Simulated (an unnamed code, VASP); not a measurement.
**KPd2Se2I: VASP beside the unnamed code**

The input INCAR:

```
  ALGO = Normal
  EDIFF = 1E-6
  EDIFFG = -0.08
  ENCUT = 600
  GGA = PE
  IBRION = 2
  ISIF = 3
  ISMEAR = 0
  LASPH = T
  LCHARG = F
  LREAL = F
  LWAVE = F
  NELM = 80
  NSW = 36
  PREC = Accurate
  SIGMA = 0.15
```

The input KPOINTS:

```
k-points
0
Gamma
  4 4 4
```

POSCAR

```
KPd2Se2I
1.0
   -2.4128647200      2.4128647200      6.3782929800
    2.4128647200     -2.4128647200      6.3782929800
    2.4128647200      2.4128647200     -6.3782929800
K Pd Se I
1 2 2 1
Direct
    0.0000000000      0.0000000000      0.0000000000
    0.3525790000      0.3525790000      0.0000000000
    0.6474210000      0.6474210000      0.0000000000
    0.2500000000      0.7500000000      0.5000000000
    0.7500000000      0.2500000000      0.5000000000
    0.5000000000      0.5000000000      0.0000000000
```

Input for the unnamed code:

```yaml
crystal:
  lattice:
    - [-2.41286472, 2.41286472, 6.37829298]
    - [2.41286472, -2.41286472, 6.37829298]
    - [2.41286472, 2.41286472, -6.37829298]
  atoms:
    - { symbol: K, position: [0.0, 0.0, 0.0] }
    - { symbol: Pd, position: [0.352579, 0.352579, 0.0] }
    - { symbol: Pd, position: [0.647421, 0.647421, 0.0] }
    - { symbol: Se, position: [0.25, 0.75, 0.5] }
    - { symbol: Se, position: [0.75, 0.25, 0.5] }
    - { symbol: I, position: [0.5, 0.5, 0.0] }
basis:
  ecutwfc: 420
kpoints:
  mp_grid: { grid: [4, 4, 4] }
hamiltonian:
  xc: pbe
scf:
  occupations: { method: gaussian, width: 0.15 }
  lower_state_search: "off"
output:
  forces: true
  stress: true
  eigenvalues: true
relax:
  adjacent_minimum: "off"
  f_tol: 0.08
  max_steps: 16
  cell: { stress_tol: 0.8 }
```

Change from the starting cell: species swapped into the CeB2Rh2C type (I4/mmm, No. 139).

Alike in both runs: task relaxation of cell and atoms; functional PBE; k mesh 4 × 4 × 4; occupations gaussian, width 0.15 eV; no spin polarisation.

|  | VASP | unnamed code |
| --- | --- | --- |
| version | VASP 6.6.1 | unnamed code |
| potentials or method | VASP PAW PBE potentials, release 64 (K_sv, Pd, Se, I), cutoff 600 eV | scalar-relativistic, plane waves, PAW |
| valence electrons in the cell | 48 | 94 |

The unnamed code gave:

* gap on the k mesh at the Fermi level, each at its own relaxed structure (eV): none
* relaxed volume (Å³/atom): 28.46
* relaxed length of the cell vector where the two differ most in proportion (Å): 8.054

**Question.** Estimate VASP's values.

**Answer.** gap on the k mesh at the Fermi level, each at its own relaxed structure (eV): none; relaxed volume (Å³/atom): 28.52; relaxed length of the cell vector where the two differ most in proportion (Å): 8.089.

A gap of «none» marks a metal or a gap that the smearing closes. VASP's potentials hold 48 valence electrons a cell and the unnamed code's 94, so a difference there can come from the potentials and not from the codes.

The k mesh is coarse, so the values compare programs but aren't converged. Spin-orbit coupling is off throughout. Noted on VASP's run: the volume moved by over 15 %.

Time and hardware:

- unnamed code: 37 s of wall time on 1 thread of an Intel Xeon 6975P-C (Granite Rapids), started by `dft run input.yaml --threads 1 --pin off --max-ram 2560MiB --backend cpu --events-out ev --progress --plain --runs-dir out`.

Each time is that of a single run on a shared host, so it is rough. The unnamed code's time covers its whole relaxation, of 9 steps. The unnamed code was a development build.
